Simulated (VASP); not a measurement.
Wanted: the native input for a VASP 6.6.1 run.

```yaml
Task: single point
Functional: PBE
Potentials_or_basis: VASP PAW PBE potentials, release 64 (La, O)
Cutoff: 520 eV
k_mesh: 8 × 8 × 8
Occupations: gaussian, width 0.1 eV
Spin: no spin polarisation
Dipole_correction: no
k_mesh_for_the_DOS: 12 × 12 × 12
Occupations_for_the_DOS: tetrahedron
Further_INCAR_settings: ALGO = Normal; EDIFF = 1e-06
```

La2O:

```
CELL_PARAMETERS angstrom
-2.54457 2.54457 5.64267
2.54457 -2.54457 5.64267
2.54457 2.54457 -5.64267
ATOMIC_POSITIONS crystal
La 0.76419 0.76419 0.00000
La 0.23581 0.23581 0.00000
La 0.51419 0.01419 0.50000
La 0.98581 0.48581 0.50000
O 0.75000 0.25000 0.50000
O 0.00000 0.00000 0.00000
```

These files were run (other wordings do the same):

POSCAR

```
La2O
1.0
   -2.5445713581      2.5445713581      5.6426698965
    2.5445713581     -2.5445713581      5.6426698965
    2.5445713581      2.5445713581     -5.6426698965
La O
4 2
Direct
    0.7641937943      0.7641937943      0.0000000000
    0.2358062057      0.2358062057      0.0000000000
    0.5141937943      0.0141937943      0.5000000000
    0.9858062057      0.4858062057      0.5000000000
    0.7500000000      0.2500000000      0.5000000000
    0.0000000000      0.0000000000      0.0000000000
```

INCAR.step1

```
SYSTEM = La2O
  ALGO = Normal
  EDIFF = 1E-6
  ENCUT = 520
  GGA = PE
  ISIF = 2
  ISMEAR = 0
  LASPH = .TRUE.
  LCHARG = .TRUE.
  LMAXMIX = 6
  LREAL = .FALSE.
  LWAVE = .FALSE.
  NBANDS = 37
  NELM = 100
  PREC = Accurate
  SIGMA = 0.1
```

KPOINTS.step1

```
k-points
0
G
  8 8 8
  0 0 0
```

INCAR.step2

```
SYSTEM = La2O
  ALGO = Normal
  EDIFF = 1E-6
  ENCUT = 520
  GGA = PE
  ICHARG = 11
  ISIF = 2
  ISMEAR = -5
  LASPH = .TRUE.
  LCHARG = .FALSE.
  LMAXMIX = 6
  LORBIT = 10
  LREAL = .FALSE.
  LWAVE = .FALSE.
  NEDOS = 1001
  NELM = 100
  PREC = Accurate
  SIGMA = 0.1
```

KPOINTS.step2

```
k-points
0
G
  12 12 12
  0 0 0
```

Potentials or basis: VASP PAW PBE potentials, release 64 (La, O).

Command:

```sh
$ cat potpaw_PBE.64/La/POTCAR potpaw_PBE.64/O/POTCAR > POTCAR
$ cp INCAR.step1 INCAR
$ cp KPOINTS.step1 KPOINTS
$ mpirun -np 1 vasp_std > vasp.out
$ cp INCAR.step2 INCAR
$ cp KPOINTS.step2 KPOINTS
$ mpirun -np 1 vasp_std > vasp.out
```

Results of the run:

```
Valence electrons inside the program's atomic spheres : La 8.62; O 4.96
```

Run time: 18 min on 1 thread of Intel(R) Xeon(R) 6975P-C (Granite Rapids), on a shared host, peak memory 0.83 GiB.
